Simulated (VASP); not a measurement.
Crystal: MnAl2.

```
Mn Al
1.0
     0.00000    2.92691    2.92691
     2.92691    0.00000    2.92691
     2.92691    2.92691    0.00000
Mn Al
1 2
Direct
  0.00000 0.00000 0.00000
  0.25000 0.25000 0.25000
  0.75000 0.75000 0.75000
```

| Property | Result |
| --- | --- |
| Program | VASP 6.6.1 |
| Task | relaxation of cell and atoms |
| Functional | PBE |
| Potentials or basis | VASP PAW PBE potentials, release 64 (Mn_pv, Al) |
| Cutoff | 500 eV |
| k mesh | 5 × 5 × 5 |
| Occupations | gaussian, width 0.0215 eV |
| Spin | no spin polarisation |
| Hubbard terms | Mn d U = 4.0 eV |

At the start: pressure -2.6 GPa; volume 16.72 Å³/atom.

**Question.** How do energy, volume and symmetry change on relaxing?

**Answer.** Over 3 steps the energy falls by 3.8 meV/atom and the volume is 16.26 Å³/atom (-2.7 %); space group Fm-3m (No. 225, to 0.1 Å) before and after.

Step by step:
```csv
step,energy change (eV),largest force (eV/Å),pressure (GPa),volume (Å³)
1,0.0000,0.0000,-2.60,50.15
2,-0.0094,0.0000,1.22,48.20
3,-0.0115,0.0000,0.00,48.77
```

Final structure:
```
Mn Al
1.0
     0.00000    2.89985    2.89985
     2.89985    0.00000    2.89985
     2.89985    2.89985    0.00000
Mn Al
1 2
Cartesian
  0.0000 0.0000 0.0000
  1.4499 1.4499 1.4499
  4.3498 4.3498 4.3498
```

Caveat: the k points lie up to 0.38 Å⁻¹ apart in the final cell, too coarse for converged energies and pressures of a metal; the run has no spin polarisation; U without spin polarisation on a metal has little footing; the U is typed as a test and isn't derived for this compound.

The PBE+U cell relaxation behind this (3 atoms in its input) took 43 s (wall time) on one MPI rank of Intel Xeon 8259CL. The command was `mpirun -np 1 vasp_std > vasp.out`. The host was shared, so the time is rough.
